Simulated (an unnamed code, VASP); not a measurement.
One calculation of Sn2O, two programs

```xyz
3
Lattice="2.7343 0.0000 0.0000 -1.3671 2.3680 0.0000 0.0000 0.0000 4.4598" Properties=species:S:1:pos:R:3 pbc="T T T"
Sn    1.3671    0.7893    1.1992
Sn    0.0000    1.5786    3.2606
O     0.0000    0.0000    0.0000
```

Alike in both runs: task single point; functional r2SCAN; k mesh 6 × 6 × 4; occupations gaussian, width 0.1 eV; no spin polarisation.

|  | VASP | unnamed code |
| --- | --- | --- |
| version | VASP 6.6.1 | unnamed code |
| potentials or method | VASP PAW PBE potentials, release 64 (Sn_d, O) | scalar-relativistic, plane waves, PAW |
| plane-wave cutoff (eV) | 660 | 500 |
| valence electrons in the cell | 34 | 34 |

VASP gave:

* gap on the k mesh at the Fermi level (eV): none
* rms of the force components (eV/Å): 3.280

Estimate the unnamed code's values.

gap on the k mesh at the Fermi level (eV): none; rms of the force components (eV/Å): 3.125.

VASP's potentials were made for PBE, not for r2SCAN. Atom by atom the forces differ by 0.156 eV/Å (rms over components). A gap of «none» marks a metal or a gap that the smearing closes.

The k mesh is coarse, so the values compare programs but aren't converged.

How long it took:

- unnamed code: 3 s of wall time on 1 thread of a virtual AMD Turin (Zen 5), started by `dft run input.yaml --threads 1 --pin off --max-ram 2560MiB --backend cpu --events-out ev --progress --plain --runs-dir out`.

Each run was timed once on a host shared with other jobs, which can slow it. A run may also have computed things that aren't shown. The unnamed code was a development build. These times show the scale of the cost.
